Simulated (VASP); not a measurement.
# Ga2AsP (P-4m2) in VASP: settings compared

Aim: see how the results for Ga2AsP move with the level of theory and the settings. Levels: LDA, PBE, PBEsol. Tasks: single point.

Everything below comes from runs of VASP 6.6.1. Logs are shortened: lines on timing, memory, paths and dates and some standing lists are left out, and cuts for length are marked.

### 1 The cell of the first run

The structure is tetragonal, space group P-4m2 (No. 115). The conventional cell has a = 3.931 Å, b = 3.931 Å, c = 5.553 Å, α = 90.00°, β = 90.00°, γ = 90.00°. P (site symmetry -4m2) has 4 Ga at 2.38 Å within 3.1 Å. Within 3.1 Å of Ga (site symmetry 2mm) lie 2 P at 2.38 Å and 2 As at 2.43 Å. Within 3.2 Å of As (site symmetry -4m2) lie 4 Ga at 2.43 Å.

### 2 Single point, LDA

File INCAR:

```
SYSTEM = Ga2AsP
  PREC = Accurate
  ENCUT = 500
  EDIFF = 1E-6
  ISMEAR = 0
  SIGMA = 0.01
  LREAL = .False.
  LASPH = .True.
  NELM = 120
  ALGO = Normal
  ISIF = 2
  LWAVE = .False.
  LCHARG = .True.
  GGA = CA
  LELF = .True.
  LVHAR = .True.
  NBANDS = 26
  GGA_COMPAT = .False.
```

File KPOINTS:

```
regular mesh
0
Gamma
  4 4 2
  0 0 0
```

File POSCAR:

```
Ga2AsP
1.0
    3.9313280010      0.0000000000      0.0000000000
    0.0000000000      3.9313280010      0.0000000000
    0.0000000000      0.0000000000      5.5531814462
P Ga As
1 2 1
Direct
    0.0000000000      0.0000000000      0.0000000000
    0.0000000000      0.5000000000      0.7585251816
    0.5000000000      0.0000000000      0.2414748184
    0.5000000000      0.5000000000      0.5000000000
```

Potentials or basis: VASP PAW LDA potentials, release 64 (P, Ga_d, As).

Started as:

```sh
cat potpaw_LDA.64/P/POTCAR potpaw_LDA.64/Ga_d/POTCAR potpaw_LDA.64/As/POTCAR > POTCAR
mpirun -np 1 vasp_std > vasp.out
```

OUTCAR:

```text
SYSTEM = Ga2AsP
   PREC = Accurate
   ENCUT = 500
   EDIFF = 1E-6
   ISMEAR = 0
   LREAL = .False.
   LASPH = .True.
   NELM = 120
   ISIF = 2
   GGA = CA

 ion  position               nearest neighbor table
   1  0.000  0.000  0.000-   2 2.38   3 2.38   2 2.38   3 2.38
   2  0.000  0.500  0.759-   1 2.38   1 2.38   4 2.43   4 2.43
   3  0.500  0.000  0.241-   1 2.38   1 2.38   4 2.43   4 2.43
   4  0.500  0.500  0.500-   2 2.43   3 2.43   3 2.43   2 2.43

  LATTYP: Found a simple tetragonal cell.
 ALAT       =     3.9313280010
 C/A-ratio  =     1.4125459501

  Lattice vectors:

 A1 = (   3.9313280010,   0.0000000000,   0.0000000000)
 A2 = (   0.0000000000,   3.9313280010,   0.0000000000)
 A3 = (   0.0000000000,   0.0000000000,   5.5531814462)

Analysis of symmetry for initial positions (statically):
=====================================================================
 Subroutine PRICEL returns:
 Original cell was already a primitive cell.

 Routine SETGRP: Setting up the symmetry group for a
 simple tetragonal supercell.

 Subroutine GETGRP returns: Found  8 space group operations
 (whereof  8 operations were pure point group operations)
 out of a pool of 16 trial point group operations.

The static configuration has the point symmetry D_2d.

Analysis of symmetry for dynamics (positions and initial velocities):
=====================================================================
 Subroutine PRICEL returns:
 Original cell was already a primitive cell.

 Routine SETGRP: Setting up the symmetry group for a
 simple tetragonal supercell.

 Subroutine GETGRP returns: Found  8 space group operations
 (whereof  8 operations were pure point group operations)
 out of a pool of 16 trial point group operations.

The dynamic configuration has the point symmetry D_2d.

 Subroutine INISYM returns: Found  8 space group operations
 (whereof  8 operations are pure point group operations),
 and found     1 'primitive' translations

----------------------------------------------------------------------------------------

                                     Primitive cell

  volume of cell :      85.8263

  direct lattice vectors                    reciprocal lattice vectors
     3.931328001  0.000000000  0.000000000     0.254366972  0.000000000  0.000000000
     0.000000000  3.931328001  0.000000000     0.000000000  0.254366972  0.000000000
     0.000000000  0.000000000  5.553181446     0.000000000  0.000000000  0.180076954

  length of vectors
     3.931328001  3.931328001  5.553181446     0.254366972  0.254366972  0.180076954

  position of ions in fractional coordinates (direct lattice)
     0.000000000  0.000000000  0.000000000
     0.000000000  0.500000000  0.758525182
     0.500000000  0.000000000  0.241474818
     0.500000000  0.500000000  0.500000000

  ion indices of the primitive-cell ions
   primitive index   ion index
                 1           1
                 2           2
                 3           3
                 4           4

----------------------------------------------------------------------------------------

 KPOINTS: regular mesh

Automatic generation of k-mesh.
 Grid dimensions read from file:
 generate k-points for:    4    4    2

 Generating k-lattice:

  Cartesian coordinates                     Fractional coordinates (reciprocal lattice)
     0.063591743  0.000000000  0.000000000     0.250000000  0.000000000  0.000000000
     0.000000000  0.063591743  0.000000000     0.000000000  0.250000000  0.000000000
     0.000000000  0.000000000  0.090038477     0.000000000  0.000000000  0.500000000

  Length of vectors
     0.063591743  0.063591743  0.090038477

  Shift w.r.t. Gamma in fractional coordinates (k-lattice)
     0.000000000  0.000000000  0.000000000

 Subroutine IBZKPT returns following result:
 ===========================================

 Found     12 irreducible k-points:

 Following reciprocal coordinates:
            Coordinates               Weight
  0.000000  0.000000  0.000000      1.000000
  0.250000  0.000000  0.000000      4.000000
  0.500000  0.000000  0.000000      2.000000
  0.250000  0.250000  0.000000      4.000000
  0.500000  0.250000  0.000000      4.000000
  0.500000  0.500000  0.000000      1.000000
  0.000000  0.000000  0.500000      1.000000
  0.250000  0.000000  0.500000      4.000000
  0.500000  0.000000  0.500000      2.000000
  0.250000  0.250000  0.500000      4.000000
  0.500000  0.250000  0.500000      4.000000
  0.500000  0.500000  0.500000      1.000000
   k-points           NKPTS =     12   k-points in BZ     NKDIM =     12   number of bands    NBANDS=     26
   number of dos      NEDOS =    301   number of ions     NIONS =      4
   total plane-waves  NPLWV =  36000
   dimension x,y,z NGX =    30 NGY =   30 NGZ =   40
   dimension x,y,z NGXF=    60 NGYF=   60 NGZF=   80
   ions per type =               1   2   1
   NGX,Y,Z   is equivalent  to a cutoff of  12.69, 12.69, 11.97 a.u.
   NGXF,Y,Z  is equivalent  to a cutoff of  25.37, 25.37, 23.95 a.u.
 SYSTEM =  Ga2AsP
   PREC   = accura    normal or accurate (medium, high low for compatibility)
   ISTART =      0    job   : 0-new  1-cont  2-samecut
   ICHARG =      2    charge: 1-file 2-atom 10-const
   ISPIN  =      1    spin polarized calculation?
   LNONCOLLINEAR =      F non collinear calculations
   LSORBIT =      F    spin-orbit coupling
   LASPH  =      T    aspherical Exc in radial PAW
   ENCUT  =  500.0 eV  36.75 Ry    6.06 a.u.   7.17  7.17 10.12*2*pi/ulx,y,z
   NELM   =    120;   NELMIN=  2; NELMDL= -5     # of ELM steps
   EDIFF  = 0.1E-05   stopping-criterion for ELM
   LREAL  =      F    real-space projection
   EDIFFG = 0.1E-04   stopping-criterion for IOM
   NSW    =      0    number of steps for IOM
   IBRION =     -1    ionic relax: 0-MD 1-quasi-New 2-CG
   NFREE  =      0    steps in history (QN), initial steepest desc. (CG)
   ISIF   =      2    stress and relaxation
   ISYM   =      2    0-nonsym 1-usesym 2-fastsym
   POTIM  = 0.5000    time-step for ionic-motion
   TEBEG  =    0.0;   TEEND  =   0.0 temperature during run
   PSTRESS=    0.0 pullay stress
   NELECT =      36.0000    total number of electrons
   NUPDOWN=      -1.0000    fix difference up-down
   EMIN   =  10.00;   EMAX   =-10.00  energy-range for DOS
   EFERMI =   0.00;   METHOD = LEGACY
   ISMEAR =     0;   SIGMA  =   0.01  broadening in eV -4-tet -1-fermi 0-gaus
   EFERMI_NEDOS =   21; number of points for ismear=-14 and -15
   IALGO  =     38    algorithm
   IMIX   =      4    mixing-type and parameters
     AMIX     =   0.40;   BMIX     =  1.00
     AMIX_MAG =   1.60;   BMIX_MAG =  1.00
  volume/ion in A,a.u.               =      21.46       144.80
  Fermi-wavevector in a.u.,A,eV,Ry     =   1.225469  2.315800 20.432866  1.501773
  Thomas-Fermi vector in A             =   2.360505
   LORBIT       =      0    0 simple, 1 ext, 2 COOP (PROOUT), +10 PAW based schemes
   GGA     = CA    functional components
   LHFCALC =     F    Hartree Fock is set to
   AEXX    =    0.0000 exact exchange contribution
   IVDW    =     0    specifies the selected vdW correction
   LEPSILON=     F    determine dielectric tensor
   LRPA    =     F    only Hartree local field effects (RPA)
 non-spin polarized calculation
 Gauss-broadening in eV      SIGMA  =   0.01
  energy-cutoff  :      500.00
  volume of cell :       85.83
 maximum number of plane-waves:      2212
 NGX is ok and might be reduce to    30
   NGX = 15   NGY = 15   NGZ = 21

 number of electron      35.9999989 magnetization

 Free energy of the ion-electron system (eV)
  ---------------------------------------------------
  ext. energy  EPLUGINS =         0.00000000
  ---------------------------------------------------
  free energy    TOTEN  =       -19.90845675 eV

  energy without entropy =      -19.90845675  energy(sigma->0) =      -19.90845675

 E-fermi :   4.2556     XC(G=0): -10.0205

 val. band max:        4.1563328117   @ k =   0.0000   0.0000   0.0000
 cond. band min:       5.0492845667   @ k =   0.0000   0.0000   0.0000
 fundamental gap:      0.8929517549
 Fermi energy:         4.2556407794

 k-point     1 :       0.0000    0.0000    0.0000
  band No.  band energies     occupation
      1     -10.8177      2.00000
      2     -10.7148      2.00000
      3     -10.7148      2.00000
      4     -10.7103      2.00000
      5     -10.6602      2.00000
      6     -10.6592      2.00000
[... 18 lines left out ...]
     25      11.9812      0.00000
     26      13.9124      0.00000

 k-point     2 :       0.2500    0.0000    0.0000
  band No.  band energies     occupation
      1     -10.8051      2.00000
      2     -10.7441      2.00000
      3     -10.7063      2.00000
      4     -10.6990      2.00000
      5     -10.6745      2.00000
      6     -10.6670      2.00000
[... 18 lines left out ...]
     25      11.8653      0.00000
     26      12.1218      0.00000

 k-point     3 :       0.5000    0.0000    0.0000
  band No.  band energies     occupation
      1     -10.7886      2.00000
      2     -10.7780      2.00000
      3     -10.6914      2.00000
      4     -10.6875      2.00000
      5     -10.6852      2.00000
      6     -10.6831      2.00000
[... 18 lines left out ...]
     25       9.9467      0.00000
     26      10.2516      0.00000

 k-point     4 :       0.2500    0.2500    0.0000
  band No.  band energies     occupation
      1     -10.8049      2.00000
      2     -10.7741      2.00000
      3     -10.6882      2.00000
      4     -10.6842      2.00000
      5     -10.6796      2.00000
      6     -10.6634      2.00000
[... 18 lines left out ...]
     25      10.7181      0.00000
     26      10.9003      0.00000
[... 148 lines left out ...]
      1     -10.7886      2.00000
      2     -10.7783      2.00000
      3     -10.6937      2.00000
      4     -10.6872      2.00000
      5     -10.6853      2.00000
      6     -10.6798      2.00000
[... 18 lines left out ...]
     25      10.0797      0.00000
     26      10.1934      0.00000

 k-point    11 :       0.5000    0.2500    0.5000
  band No.  band energies     occupation
      1     -10.8020      2.00000
      2     -10.7887      2.00000
      3     -10.6935      2.00000
      4     -10.6828      2.00000
      5     -10.6768      2.00000
      6     -10.6727      2.00000
[... 18 lines left out ...]
     25      11.7999      0.00000
     26      11.8470      0.00000

 k-point    12 :       0.5000    0.5000    0.5000
  band No.  band energies     occupation
      1     -10.8127      2.00000
      2     -10.7989      2.00000
      3     -10.6897      2.00000
      4     -10.6735      2.00000
      5     -10.6609      2.00000
      6     -10.6609      2.00000
[... 18 lines left out ...]
     25      10.1155      0.00000
     26      10.1155      0.00000

------------------------ aborting loop because EDIFF is reached ----------------------------------------

  FORCE on cell =-STRESS in cart. coord.  units (eV):
  Direction    XX          YY          ZZ          XY          YZ          ZX
  --------------------------------------------------------------------------------------
  -------------------------------------------------------------------------------------
  Total       -1.0208195     -1.0208195     -1.6217259      0.0000000     -0.0000000      0.0000000
  in kB      -19.0563227    -19.0563227    -30.2738473      0.0000000     -0.0000000      0.0000000
  external PRESSURE =     -22.7954976 kB  Pullay stress =       0.0000000 kB

 VOLUME and BASIS-vectors are now :
 -----------------------------------------------------------------------------
  energy-cutoff  :      500.00
  volume of cell :       85.83
      direct lattice vectors                 reciprocal lattice vectors
     3.931328001  0.000000000  0.000000000     0.254366972  0.000000000  0.000000000
     0.000000000  3.931328001  0.000000000     0.000000000  0.254366972  0.000000000
     0.000000000  0.000000000  5.553181446     0.000000000  0.000000000  0.180076954

 POSITION                                       TOTAL-FORCE (eV/Angst)
 -----------------------------------------------------------------------------------
      0.00000      0.00000      0.00000         0.000000     -0.000000      0.000000
      0.00000      1.96566      4.21223         0.000000     -0.000000      0.016394
      1.96566      0.00000      1.34095        -0.000000      0.000000     -0.016394
      1.96566      1.96566      2.77659         0.000000      0.000000      0.000000
 -----------------------------------------------------------------------------------
    total drift:                                0.000000      0.000000     -0.000000

  FREE ENERGIE OF THE ION-ELECTRON SYSTEM (eV)
  ---------------------------------------------------
  free  energy   TOTEN  =       -19.9084567521 eV

  energy  without entropy=      -19.9084567521  energy(sigma->0) =      -19.90845675
```

It took 29 s on 1 thread of Intel Xeon (Emerald Rapids), shared host; peak memory 0.17 GiB.

What came out:

- Free energy: -19.9085 eV
- Pressure: -2.3 GPa
- Largest force: 0.016 eV/Å
- Band gap on the k mesh: 0.89 eV

Forces in eV/Å, atoms in the order of the input:
```
P    0.000  0.000  0.000
Ga   0.000  0.000  0.016
Ga   0.000  0.000 -0.016
As   0.000  0.000  0.000
```

Caveat: the k points lie up to 0.57 Å⁻¹ apart. A k mesh can miss the band edges.

### 3 Single point, PBE

File INCAR:

```
SYSTEM = Ga2AsP
PREC = Accurate ; ENCUT = 500
EDIFF = 1E-6 ; ISMEAR = 0
SIGMA = 0.01 ; LREAL = .False.
LASPH = .True. ; NELM = 120
ALGO = Normal ; ISIF = 2
LWAVE = .False. ; LCHARG = .False.
GGA = PE ; NBANDS = 26
GGA_COMPAT = .False.
```

File KPOINTS:

```
Automatic mesh
0
Gamma
  4 4 2
  0 0 0
```

POSCAR is that of step 2.

Potentials or basis: VASP PAW PBE potentials, release 64 (P, Ga_d, As).

Started as:

```sh
cat potpaw_PBE.64/P/POTCAR potpaw_PBE.64/Ga_d/POTCAR potpaw_PBE.64/As/POTCAR > POTCAR
mpirun -np 1 vasp_std > vasp.out
```

OUTCAR:

```text
SYSTEM = Ga2AsP
   PREC = Accurate
   ENCUT = 500
   EDIFF = 1E-6
   ISMEAR = 0
   LREAL = .False.
   LASPH = .True.
   NELM = 120
   ISIF = 2
   GGA = PE

 ion  position               nearest neighbor table
   1  0.000  0.000  0.000-   2 2.38   3 2.38   2 2.38   3 2.38
   2  0.000  0.500  0.759-   1 2.38   1 2.38   4 2.43   4 2.43
   3  0.500  0.000  0.241-   1 2.38   1 2.38   4 2.43   4 2.43
   4  0.500  0.500  0.500-   2 2.43   3 2.43   3 2.43   2 2.43

  LATTYP: Found a simple tetragonal cell.
 ALAT       =     3.9313280010
[... 533 lines left out ...]
  --------------------------------------------------------------------------------------
  -------------------------------------------------------------------------------------
  Total        1.6732761      1.6732761      1.1241424      0.0000000      0.0000000      0.0000000
  in kB       31.2361688     31.2361688     20.9851208      0.0000000      0.0000000      0.0000000
  external PRESSURE =      27.8191528 kB  Pullay stress =       0.0000000 kB

 VOLUME and BASIS-vectors are now :
 -----------------------------------------------------------------------------
  energy-cutoff  :      500.00
  volume of cell :       85.83
      direct lattice vectors                 reciprocal lattice vectors
     3.931328001  0.000000000  0.000000000     0.254366972  0.000000000  0.000000000
     0.000000000  3.931328001  0.000000000     0.000000000  0.254366972  0.000000000
     0.000000000  0.000000000  5.553181446     0.000000000  0.000000000  0.180076954

 POSITION                                       TOTAL-FORCE (eV/Angst)
 -----------------------------------------------------------------------------------
      0.00000      0.00000      0.00000        -0.000000     -0.000000      0.000000
      0.00000      1.96566      4.21223        -0.000000     -0.000000      0.067371
      1.96566      0.00000      1.34095         0.000000     -0.000000     -0.067371
      1.96566      1.96566      2.77659        -0.000000      0.000000      0.000000
 -----------------------------------------------------------------------------------
    total drift:                                0.000000      0.000000     -0.000000

  FREE ENERGIE OF THE ION-ELECTRON SYSTEM (eV)
  ---------------------------------------------------
  free  energy   TOTEN  =       -17.2128905873 eV

  energy  without entropy=      -17.2128905873  energy(sigma->0) =      -17.21289059
```

stdout:

```text
POSCAR found type information on POSCAR P GaAs
 POSCAR found :  3 types and       4 ions
 scaLAPACK will be used
 LDA part: xc-table for (Slater+PW92), standard interpolation
 POSCAR, INCAR and KPOINTS ok, starting setup
 FFT: planning ... GRIDC
 FFT: planning ... GRID_SOFT
 FFT: planning ... GRID
 WAVECAR not read
 entering main loop
```

Run time: 33 s. Hardware: 1 thread of Intel Xeon 8481C, shared host; peak memory 0.19 GiB.

What came out:

* Free energy: -17.2129 eV
* Pressure: 2.8 GPa
* Largest force: 0.067 eV/Å
* Band gap on the k mesh: 1.08 eV

Forces on the atoms (eV/Å):
```
P    0.000  0.000  0.000
Ga   0.000  0.000  0.067
Ga   0.000  0.000 -0.067
As   0.000  0.000  0.000
```

Caveat: the k points lie up to 0.57 Å⁻¹ apart. A k mesh can miss the band edges.

### 4 Single point, PBEsol

File INCAR:

```
ALGO = Normal
EDIFF = 1E-6
ENCUT = 500
GGA = PS
GGA_COMPAT = False
ISIF = 2
ISMEAR = 0
LASPH = True
LCHARG = False
LREAL = False
LWAVE = False
NBANDS = 26
NELM = 120
PREC = Accurate
SIGMA = 0.01
```

File KPOINTS:

```
k-points
0
Gamma
  2 2 2
```

POSCAR is that of step 3.

Started as:

```sh
cat potpaw_PBE.64/P/POTCAR potpaw_PBE.64/Ga_d/POTCAR potpaw_PBE.64/As/POTCAR > POTCAR
mpirun -np 1 vasp_std > vasp.out
```

It took 17 s on 1 thread of Intel Xeon (Emerald Rapids), shared host; peak memory 0.18 GiB.

The run converged. Its results:

```yaml
Free_energy: -17.1565 eV
Pressure: 2.0 GPa
Largest_force: 0.025 eV/Å
Band_gap_on_the_k_mesh: 0.96 eV
```

Forces on the atoms (eV/Å):
```
P    0.000  0.000  0.000
Ga   0.000  0.000  0.025
Ga   0.000  0.000 -0.025
As   0.000  0.000  0.000
```

Stress tensor (GPa, compression positive):
```
 4.26  0.00  0.00
 0.00  4.26  0.00
 0.00  0.00 -2.68
```

Levels at points of the mesh, in eV from the valence-band top:
| k point | band 15 | band 16 | band 17 | band 18 | band 19 | band 20 | band 21 | band 22 |
| --- | --- | --- | --- | --- | --- | --- | --- | --- |
| (0.00, 0.00, 0.00) | -2.80 | -0.06 | 0.00 | 0.00 | 0.96 | 1.32 | 1.48 | 3.62 |
| (0.50, 0.00, 0.00) | -3.53 | -3.48 | -1.54 | -1.01 | 2.50 | 3.00 | 5.41 | 5.45 |
| (0.50, 0.50, 0.00) | -2.91 | -2.76 | -2.76 | -2.67 | 1.06 | 1.54 | 1.54 | 1.55 |
| (0.00, 0.00, 0.50) | -2.01 | -2.01 | -1.52 | -1.52 | 1.64 | 2.00 | 3.27 | 3.39 |
| (0.50, 0.00, 0.50) | -1.48 | -1.22 | -1.17 | -0.90 | 1.11 | 1.15 | 4.27 | 4.40 |
| (0.50, 0.50, 0.50) | -3.66 | -3.66 | -3.54 | -3.52 | 4.51 | 4.56 | 4.63 | 4.63 |

Caveat: the k points lie up to 0.80 Å⁻¹ apart; the PAW data sets were made with another functional, which shifts forces and pressure a little. A k mesh can miss the band edges.

### 5 Summary

| level | potentials or basis | k mesh | gap on the mesh (eV) | pressure (GPa) | largest force (eV/Å) |
| --- | --- | --- | --- | --- | --- |
| LDA | VASP PAW LDA potentials, release 64 (P, Ga_d, As) | 4 × 4 × 2 | 0.89 | -2.3 | 0.02 |
| PBE | VASP PAW PBE potentials, release 64 (P, Ga_d, As) | 4 × 4 × 2 | 1.08 | 2.8 | 0.07 |
| PBEsol | VASP PAW PBE potentials, release 64 (P, Ga_d, As) | 2 × 2 × 2 | 0.96 | 2.0 | 0.02 |

Alike in all rows: task single point; no spin polarisation; cell as given; cutoff (eV) 500; smearing gaussian 0.01 eV.

Caveats: all runs use coarse meshes; the PAW data sets were made with another functional, which shifts forces and pressure a little (at least some runs).

Total energies depend on the potentials used, so only differences within one code and one set of settings carry meaning.
